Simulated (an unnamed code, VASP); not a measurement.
CsTlS in VASP and in the unnamed code

INCAR

```
SYSTEM = CsTlS
ALGO = Normal
EDIFF = 1E-6
EDIFFG = -0.04
ENCUT = 600
GGA = PE
IBRION = 2
ISIF = 3
ISMEAR = 0
LASPH = .TRUE.
LCHARG = .FALSE.
LREAL = .FALSE.
LWAVE = .FALSE.
NELM = 60
NSW = 90
PREC = Accurate
SIGMA = 0.1
```

Contents of KPOINTS:

```
k-points
0
G
  4 4 4
  0 0 0
```

The input POSCAR:

```
CsTlS
1.0
    4.7303721800      0.0000000000      0.0000000000
    0.0000000000      4.7303721800      0.0000000000
    0.0000000000      0.0000000000      5.3777385500
Cs Tl S
1 1 1
Direct
    0.5000000000      0.5000000000      0.5000000000
    0.0000000000      0.0000000000      0.0000000000
    0.0000000000      0.0000000000      0.5000000000
```

Input for the unnamed code:

```yaml
crystal:
  lattice:
    - [4.73037218, 0.0, 0.0]
    - [0.0, 4.73037218, 0.0]
    - [0.0, 0.0, 5.37773855]
  atoms:
    - { symbol: Cs, position: [0.5, 0.5, 0.5] }
    - { symbol: Tl, position: [0.0, 0.0, 0.0] }
    - { symbol: S, position: [0.0, 0.0, 0.5] }
basis:
  ecutwfc: 420
kpoints:
  mp_grid: { grid: [4, 4, 4] }
hamiltonian:
  xc: pbe
scf:
  occupations: { method: gaussian, width: 0.1 }
  lower_state_search: "off"
output:
  forces: true
  stress: true
  eigenvalues: true
relax:
  adjacent_minimum: "off"
  f_tol: 0.04
  max_steps: 70
  cell: { stress_tol: 0.4 }
```

Alike in both runs: task relaxation of cell and atoms; functional PBE; k mesh 4 × 4 × 4; occupations gaussian, width 0.1 eV; no spin polarisation.

|  | VASP | unnamed code |
| --- | --- | --- |
| version | VASP 6.6.1 | unnamed code |
| potentials or method | VASP PAW PBE potentials, release 64 (Cs_sv, Tl_d, S), cutoff 600 eV | scalar-relativistic, plane waves, PAW |
| valence electrons in the cell | 28 | 28 |

The unnamed code gave:

```
gap on the k mesh at the Fermi level, each at its own relaxed structure (eV) : none
relaxed volume (Å³/atom)                                                     : 45.58
relaxed cell length with the largest relative difference (Å)                 : 4.988
```

Estimate VASP's values.

gap on the k mesh at the Fermi level, each at its own relaxed structure (eV): none; relaxed volume (Å³/atom): 46.62; relaxed cell length with the largest relative difference (Å): 5.037.

A gap of «none» marks a metal or a gap that the smearing closes.

Spin-orbit coupling is off throughout. Noted on VASP's run: the volume moved by over 15 %.

Run times:

- unnamed code: 13 s of wall time on 1 thread of an Arm Neoverse V1, started by `dft run input.yaml --threads 1 --pin off --max-ram 2048MiB --backend cpu --events-out ev --progress --plain --runs-dir out`.

Each run was timed once on a shared host, so it is rough. The unnamed code's time covers its whole relaxation, of 4 steps. The unnamed code was a development build. These times show the scale of the cost.
